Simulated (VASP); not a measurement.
A run of VASP 6.6.1:

The input INCAR:

```
  ALGO = Normal
  EDIFF = 1E-7
  EDIFFG = -0.08
  ENCUT = 500
  GGA = PE
  GGA_COMPAT = False
  IBRION = 2
  ISIF = 3
  ISMEAR = 0
  LASPH = True
  LCHARG = False
  LREAL = False
  LWAVE = False
  NELM = 120
  NELMIN = 4
  NSW = 36
  PREC = Accurate
  SIGMA = 0.2
```

The input KPOINTS:

```
k-points
0
Gamma
  4 4 4
```

Contents of POSCAR:

```
Si4S
1.0
    2.3029054900      1.3295831100      4.6353939800
   -2.3029054900      1.3295831100      4.6353939800
    0.0000000000     -2.6591662100      4.6353939800
Si S
4 1
Direct
    0.5000000000      0.5000000000      0.0000000000
    0.0000000000      0.5000000000      0.5000000000
    0.5000000000      0.0000000000      0.5000000000
    0.0000000000      0.0000000000      0.0000000000
    0.5000000000      0.5000000000      0.5000000000
```

Potentials or basis: VASP PAW PBE potentials, release 64 (Si, S).

The run is started by

```sh
$ cat potpaw_PBE.64/Si/POTCAR potpaw_PBE.64/S/POTCAR > POTCAR
$ mpirun -np 1 vasp_std > vasp.out
```

Hardware: 1 thread of Intel(R) Xeon(R) Processor (Emerald Rapids), with other jobs on the host.

Task: Estimate the wall time of this run.

Result: Wall time 5.6 min on 1 thread of Intel(R) Xeon(R) Processor (Emerald Rapids), with other jobs on the host, peak memory 0.24 GiB. Counts: scf iterations 112, k points 13, ion steps 10.
